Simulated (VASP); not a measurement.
# CoSi2 in VASP: notebook, part 2 of 2

VASP 6.6.1. Earlier steps stand in the parts before.

## 3. Single point, PBEsol (uniaxial strain along c: -1.5 %, then relaxed in part)

Contents of INCAR:

```
SYSTEM = CoSi2
PREC = Accurate
ENCUT = 520
EDIFF = 1E-6
ISMEAR = 0
SIGMA = 0.1
LREAL = .FALSE.
LASPH = .TRUE.
NELM = 60
ALGO = Normal
ISIF = 2
LWAVE = .FALSE.
LCHARG = .TRUE.
GGA = PS
LELF = .TRUE.
LVHAR = .TRUE.
NBANDS = 26
```

Contents of KPOINTS:

```
Automatic mesh
0
G
  10 10 8
  0 0 0
```

Contents of POSCAR:

```
CoSi2
1.0
    2.6705362127      2.6705362127      0.0000000000
   -2.6705362127      2.6705362127      0.0000000000
    0.0000000000      0.0000000000      5.2328203133
Co Si
2 4
Direct
    0.0000000000      0.0000000000      0.0000000000
    0.5000000000      0.5000000000      0.5000000000
    0.0000000000      0.5000000000      0.7500000000
    0.5000000000      0.0000000000      0.7500000000
    0.5000000000      0.0000000000      0.2500000000
    0.0000000000      0.5000000000      0.2500000000
```

Potentials or basis: VASP PAW PBE potentials, release 64 (Co, Si).

On the command line:

```sh
$ cat potpaw_PBE.64/Co/POTCAR potpaw_PBE.64/Si/POTCAR > POTCAR
$ mpirun -np 1 vasp_std > vasp.out
```

OUTCAR:

```text
SYSTEM = CoSi2
   PREC = Accurate
   ENCUT = 520
   EDIFF = 1E-6
   ISMEAR = 0
   LREAL = .FALSE.
   LASPH = .TRUE.
   NELM = 60
   ISIF = 2
   GGA = PS

 ion  position               nearest neighbor table
   1  0.000  0.000  0.000-   3 2.30   4 2.30   5 2.30   6 2.30   3 2.30   6 2.30   4 2.30   5 2.30

   2  0.500  0.500  0.500-   3 2.30   4 2.30   5 2.30   6 2.30   4 2.30   5 2.30   3 2.30   6 2.30

   3  0.000  0.500  0.750-   1 2.30   2 2.30   1 2.30   2 2.30   6 2.62   6 2.62   4 2.67   4 2.67
                             4 2.67   4 2.67
   4  0.500  0.000  0.750-   1 2.30   2 2.30   2 2.30   1 2.30   5 2.62   5 2.62   3 2.67   3 2.67
                             3 2.67   3 2.67
   5  0.500  0.000  0.250-   1 2.30   2 2.30   2 2.30   1 2.30   4 2.62   4 2.62   6 2.67   6 2.67
                             6 2.67   6 2.67
   6  0.000  0.500  0.250-   1 2.30   2 2.30   1 2.30   2 2.30   3 2.62   3 2.62   5 2.67   5 2.67
                             5 2.67   5 2.67

  LATTYP: Found a simple tetragonal cell.
 ALAT       =     3.7767085308
 C/A-ratio  =     1.3855504788

  Lattice vectors:

 A1 = (   2.6705362127,   2.6705362127,   0.0000000000)
 A2 = (  -2.6705362127,   2.6705362127,   0.0000000000)
[... 204 lines left out ...]
 fundamental gap:      0.0146219841
 Fermi energy:        10.3736045810

 k-point     1 :       0.0000    0.0000    0.0000
  band No.  band energies     occupation
      1      -2.9565      2.00000
      2       1.4656      2.00000
      3       3.0094      2.00000
      4       3.7135      2.00000
      5       6.1102      2.00000
      6       6.2141      2.00000
[... 685 lines left out ...]
     25      15.9118      0.00000
     26      16.4633      0.00000

 [... further k-points ...]

------------------------ aborting loop because EDIFF is reached ----------------------------------------

  FORCE on cell =-STRESS in cart. coord.  units (eV):
  Direction    XX          YY          ZZ          XY          YZ          ZX
  --------------------------------------------------------------------------------------
  -------------------------------------------------------------------------------------
  Total        0.0741553      0.0741553      1.2705231      0.0000000      0.0000000      0.0000000
  in kB        1.5918064      1.5918064     27.2728413      0.0000000      0.0000000      0.0000000
  external PRESSURE =      10.1521514 kB  Pullay stress =       0.0000000 kB

 VOLUME and BASIS-vectors are now :
 -----------------------------------------------------------------------------
  energy-cutoff  :      520.00
  volume of cell :       74.64
      direct lattice vectors                 reciprocal lattice vectors
     2.670536213  2.670536213  0.000000000     0.187228317  0.187228317  0.000000000
    -2.670536213  2.670536213  0.000000000    -0.187228317  0.187228317  0.000000000
     0.000000000  0.000000000  5.232820313     0.000000000  0.000000000  0.191101536

 POSITION                                       TOTAL-FORCE (eV/Angst)
 -----------------------------------------------------------------------------------
      0.00000      0.00000      0.00000        -0.000000      0.000000     -0.000000
      0.00000      2.67054      2.61641        -0.000000     -0.000000      0.000000
     -1.33527      1.33527      3.92462         0.000000     -0.000000     -0.000000
      1.33527      1.33527      3.92462         0.000000      0.000000     -0.000000
      1.33527      1.33527      1.30821         0.000000     -0.000000     -0.000000
     -1.33527      1.33527      1.30821         0.000000      0.000000     -0.000000
 -----------------------------------------------------------------------------------
    total drift:                               -0.000000      0.000000      0.000000

  FREE ENERGIE OF THE ION-ELECTRON SYSTEM (eV)
  ---------------------------------------------------
  free  energy   TOTEN  =       -41.9622209298 eV

  energy  without entropy=      -41.9522859580  energy(sigma->0) =      -41.95725344
```

OSZICAR:

```text
N       E                     dE             d eps       ncg     rms          rms(c)
DAV:   1     0.190346912877E+03    0.19035E+03   -0.13988E+04  5460   0.133E+03
DAV:   2    -0.306336166355E+02   -0.22098E+03   -0.20672E+03  5482   0.291E+02
DAV:   3    -0.447769789895E+02   -0.14143E+02   -0.13498E+02  7000   0.850E+01
DAV:   4    -0.452101184401E+02   -0.43314E+00   -0.43089E+00  6776   0.143E+01
DAV:   5    -0.452265295586E+02   -0.16411E-01   -0.16395E-01  7724   0.277E+00    0.218E+01
DAV:   6    -0.521960280133E+02   -0.69695E+01   -0.61912E+01  6772   0.131E+02    0.249E+01
DAV:   7    -0.419096742789E+02    0.10286E+02   -0.28568E+01  6658   0.107E+02    0.594E+00
DAV:   8    -0.420954736723E+02   -0.18580E+00   -0.35501E+00  6226   0.949E+00    0.349E+00
DAV:   9    -0.419657729711E+02    0.12970E+00   -0.30611E-01  7086   0.880E+00    0.893E-01
DAV:  10    -0.419627967049E+02    0.29763E-02   -0.25948E-02  7044   0.132E+00    0.378E-01
DAV:  11    -0.419622547235E+02    0.54198E-03   -0.36356E-03  7400   0.916E-01    0.114E-01
DAV:  12    -0.419622491958E+02    0.55277E-05   -0.51359E-04  7930   0.351E-01    0.585E-02
DAV:  13    -0.419622208029E+02    0.28393E-04   -0.87560E-05  7840   0.146E-01    0.202E-02
DAV:  14    -0.419622209723E+02   -0.16943E-06   -0.11731E-05  8292   0.287E-02    0.706E-03
DAV:  15    -0.419622209298E+02    0.42513E-07   -0.32072E-07  3382   0.458E-03
   1 F= -.41962221E+02 E0= -.41957253E+02  d E =-.993497E-02
```

stdout:

```text
POSCAR found type information on POSCAR CoSi
 POSCAR found :  2 types and       6 ions
 scaLAPACK will be used
 -----------------------------------------------------------------------------
|                                                                             |
|                                                                             |
|     You enforced a specific xc type in the INCAR file but a different       |
|     I HOPE YOU KNOW WHAT YOU ARE DOING!                                     |
|                                                                             |
 -----------------------------------------------------------------------------

 LDA part: xc-table for (Slater+PW92), standard interpolation
 POSCAR, INCAR and KPOINTS ok, starting setup
 FFT: planning ... GRIDC
 FFT: planning ... GRID_SOFT
 FFT: planning ... GRID
 WAVECAR not read
 entering main loop
```

Run time: 4.5 min. Hardware: 1 thread of Intel Xeon 8259CL, shared host; peak memory 0.29 GiB.

What came out:

| Property | Result |
| --- | --- |
| Free energy | -41.9622 eV |
| Pressure | 1.0 GPa |
| Band gap on the k mesh | zero (bands 17 and 18 overlap by 3.09 eV) |

Stress tensor (GPa, compression positive):
```
0.16 0.00 0.00
0.00 0.16 0.00
0.00 0.00 2.73
```

Caveat: the cell differs from its parent crystal (uniaxial strain along c: -1.5 %, then relaxed in part); the PAW data sets were made with another functional, which shifts forces and pressure a little; the run has no spin polarisation. Spin polarisation is off, so any magnetic state and its effect on volume and gap are missing.

## 4. Single point, PBEsol

This run uses another cell than the first one, of 12.49 Å³/atom.

Contents of INCAR:

```
PREC = Accurate
ENCUT = 520
EDIFF = 1E-6
ISMEAR = 0
SIGMA = 0.1
LREAL = F
LASPH = T
NELM = 80
ALGO = Normal
ISIF = 2
LWAVE = F
LCHARG = T
GGA = PS
LELF = T
LVHAR = T
NBANDS = 26
```

Contents of KPOINTS:

```
Automatic mesh
0
Gamma
  10 10 8
```

Changes to POSCAR since step 3:

```diff
@@ -2,5 +2,5 @@
 1.0
-    2.6705362127      2.6705362127      0.0000000000
-   -2.6705362127      2.6705362127      0.0000000000
-    0.0000000000      0.0000000000      5.2328203133
+    2.6562539661      2.6562539661      0.0000000000
+   -2.6562539661      2.6562539661      0.0000000000
+    0.0000000000      0.0000000000      5.3125079322
 Co Si
```

Potentials or basis: VASP PAW PBE potentials, release 64 (Co, Si).

On the command line:

```sh
$ cat potpaw_PBE.64/Co/POTCAR potpaw_PBE.64/Si/POTCAR > POTCAR
$ mpirun -np 1 vasp_std > vasp.out
```

OUTCAR:

```text
PREC = Accurate
   ENCUT = 520
   EDIFF = 1E-6
   ISMEAR = 0
   LREAL = F
   LASPH = T
   NELM = 80
   ISIF = 2
   GGA = PS

 ion  position               nearest neighbor table
   1  0.000  0.000  0.000-   3 2.30   4 2.30   5 2.30   6 2.30   3 2.30   6 2.30   4 2.30   5 2.30

   2  0.500  0.500  0.500-   3 2.30   4 2.30   5 2.30   6 2.30   4 2.30   5 2.30   3 2.30   6 2.30

   3  0.000  0.500  0.750-   1 2.30   2 2.30   1 2.30   2 2.30   6 2.66   4 2.66   4 2.66   6 2.66
                             4 2.66   4 2.66
   4  0.500  0.000  0.750-   1 2.30   2 2.30   2 2.30   1 2.30   5 2.66   3 2.66   3 2.66   5 2.66
                             3 2.66   3 2.66
   5  0.500  0.000  0.250-   1 2.30   2 2.30   2 2.30   1 2.30   4 2.66   4 2.66   6 2.66   6 2.66
                             6 2.66   6 2.66
   6  0.000  0.500  0.250-   1 2.30   2 2.30   1 2.30   2 2.30   3 2.66   3 2.66   5 2.66   5 2.66
                             5 2.66   5 2.66

  LATTYP: Found a simple tetragonal cell.
 ALAT       =     3.7565103840
 C/A-ratio  =     1.4142135624

  Lattice vectors:

 A1 = (   2.6562539661,   2.6562539661,   0.0000000000)
 A2 = (  -2.6562539661,   2.6562539661,   0.0000000000)
 A3 = (   0.0000000000,   0.0000000000,   5.3125079322)
[... 202 lines left out ...]
 fundamental gap:      0.0228722963
 Fermi energy:        10.3191973919

 k-point     1 :       0.0000    0.0000    0.0000
  band No.  band energies     occupation
      1      -2.9805      2.00000
      2       1.2108      2.00000
      3       2.9691      2.00000
      4       3.8374      2.00000
      5       6.1360      2.00000
      6       6.1390      2.00000
[... 685 lines left out ...]
     25      15.7190      0.00000
     26      16.2943      0.00000

 [... further k-points ...]

------------------------ aborting loop because EDIFF is reached ----------------------------------------

  FORCE on cell =-STRESS in cart. coord.  units (eV):
  Direction    XX          YY          ZZ          XY          YZ          ZX
  --------------------------------------------------------------------------------------
  -------------------------------------------------------------------------------------
  Total        0.0081929      0.0081929      0.1497822      0.0000000      0.0000000      0.0000000
  in kB        0.1750977      0.1750977      3.2011198      0.0000000      0.0000000      0.0000000
  external PRESSURE =       1.1837717 kB  Pullay stress =       0.0000000 kB

 VOLUME and BASIS-vectors are now :
 -----------------------------------------------------------------------------
  energy-cutoff  :      520.00
  volume of cell :       74.97
      direct lattice vectors                 reciprocal lattice vectors
     2.656253966  2.656253966  0.000000000     0.188235013  0.188235013  0.000000000
    -2.656253966  2.656253966  0.000000000    -0.188235013  0.188235013  0.000000000
     0.000000000  0.000000000  5.312507932     0.000000000  0.000000000  0.188235013

 POSITION                                       TOTAL-FORCE (eV/Angst)
 -----------------------------------------------------------------------------------
      0.00000      0.00000      0.00000         0.000000     -0.000000      0.000000
      0.00000      2.65625      2.65625        -0.000000      0.000000     -0.000000
     -1.32813      1.32813      3.98438         0.000000     -0.000000      0.000000
      1.32813      1.32813      3.98438        -0.000000     -0.000000      0.000000
      1.32813      1.32813      1.32813         0.000000      0.000000      0.000000
     -1.32813      1.32813      1.32813        -0.000000     -0.000000      0.000000
 -----------------------------------------------------------------------------------
    total drift:                               -0.000000      0.000000      0.000000

  FREE ENERGIE OF THE ION-ELECTRON SYSTEM (eV)
  ---------------------------------------------------
  free  energy   TOTEN  =       -41.9724238979 eV

  energy  without entropy=      -41.9637298034  energy(sigma->0) =      -41.96807685
```

OSZICAR:

```text
N       E                     dE             d eps       ncg     rms          rms(c)
DAV:   1     0.189576829973E+03    0.18958E+03   -0.14115E+04  5460   0.133E+03
DAV:   2    -0.306866042365E+02   -0.22026E+03   -0.20590E+03  5478   0.290E+02
DAV:   3    -0.447674120163E+02   -0.14081E+02   -0.13460E+02  6888   0.848E+01
DAV:   4    -0.452156771038E+02   -0.44827E+00   -0.44532E+00  6762   0.144E+01
DAV:   5    -0.452325178065E+02   -0.16841E-01   -0.16822E-01  7628   0.282E+00    0.217E+01
DAV:   6    -0.522620840018E+02   -0.70296E+01   -0.62226E+01  6816   0.131E+02    0.250E+01
DAV:   7    -0.419113354975E+02    0.10351E+02   -0.28579E+01  6626   0.107E+02    0.590E+00
DAV:   8    -0.421078581064E+02   -0.19652E+00   -0.36434E+00  6302   0.962E+00    0.351E+00
DAV:   9    -0.419760076851E+02    0.13185E+00   -0.31339E-01  7024   0.888E+00    0.901E-01
DAV:  10    -0.419729870404E+02    0.30206E-02   -0.26151E-02  7050   0.131E+00    0.377E-01
DAV:  11    -0.419724601545E+02    0.52689E-03   -0.36620E-03  7324   0.909E-01    0.116E-01
DAV:  12    -0.419724505649E+02    0.95896E-05   -0.50896E-04  7918   0.350E-01    0.570E-02
DAV:  13    -0.419724240246E+02    0.26540E-04   -0.84519E-05  7888   0.140E-01    0.209E-02
DAV:  14    -0.419724239187E+02    0.10596E-06   -0.11699E-05  8340   0.310E-02    0.710E-03
DAV:  15    -0.419724238979E+02    0.20757E-07   -0.35468E-07  3350   0.486E-03
   1 F= -.41972424E+02 E0= -.41968077E+02  d E =-.869409E-02
```

Run time: 4.7 min. Hardware: 1 thread of Intel Xeon 8259CL, shared host; peak memory 0.3 GiB.

Results:

| Property | Result |
| --- | --- |
| Free energy | -41.9724 eV |
| Pressure | 0.1 GPa |
| Band gap on the k mesh | zero (bands 17 and 18 overlap by 3.18 eV) |

Levels at points of the mesh, in eV from the Fermi level:
| k point | band 14 | band 15 | band 16 | band 17 | band 18 | band 19 | band 20 | band 21 |
| --- | --- | --- | --- | --- | --- | --- | --- | --- |
| (0.00, 0.00, 0.00) | -1.97 | -1.38 | 1.04 | 1.69 | 2.90 | 3.44 | 3.44 | 3.45 |
| (0.50, 0.00, 0.00) | -1.56 | -1.12 | -1.12 | 0.31 | 0.31 | 2.55 | 2.55 | 4.29 |
| (0.50, 0.50, 0.00) | -2.03 | -1.99 | -1.99 | -1.37 | -1.37 | 1.70 | 1.70 | 2.90 |
| (0.00, 0.00, 0.50) | -0.32 | -0.32 | -0.32 | -0.23 | -0.23 | 1.55 | 1.55 | 3.22 |
| (0.50, 0.00, 0.50) | -1.69 | -0.46 | -0.46 | -0.46 | -0.46 | 2.74 | 2.74 | 3.51 |
| (0.50, 0.50, 0.50) | -2.03 | -1.50 | -1.50 | -0.69 | -0.69 | 3.76 | 3.76 | 3.76 |

Caveat: the PAW data sets were made with another functional, which shifts forces and pressure a little; the run has no spin polarisation. Spin polarisation is off, so any magnetic state and its effect on volume and gap are missing.

## 5. Overview

| cell | gap on the mesh (eV) | pressure (GPa) |
| --- | --- | --- |
| a = 3.771, b = 3.771, c = 5.233 Å, 6 atoms | none | 1.7 |
| a = 3.777, b = 3.777, c = 5.233 Å, 6 atoms | none | 1.0 |
| a = 3.757, b = 3.757, c = 5.313 Å, 6 atoms | none | 0.1 |

Alike in all rows: task single point; level PBEsol; potentials or basis VASP PAW PBE potentials, release 64 (Co, Si); no spin polarisation; k mesh 10 × 10 × 8; cutoff (eV) 520; smearing gaussian 0.1 eV.

Caveats: the PAW data sets were made with another functional, which shifts forces and pressure a little; the run has no spin polarisation.

Absolute energies hang on the potentials; compare differences alone.

The gap in the log of VASP goes by the Fermi energy; the results here count the filled bands.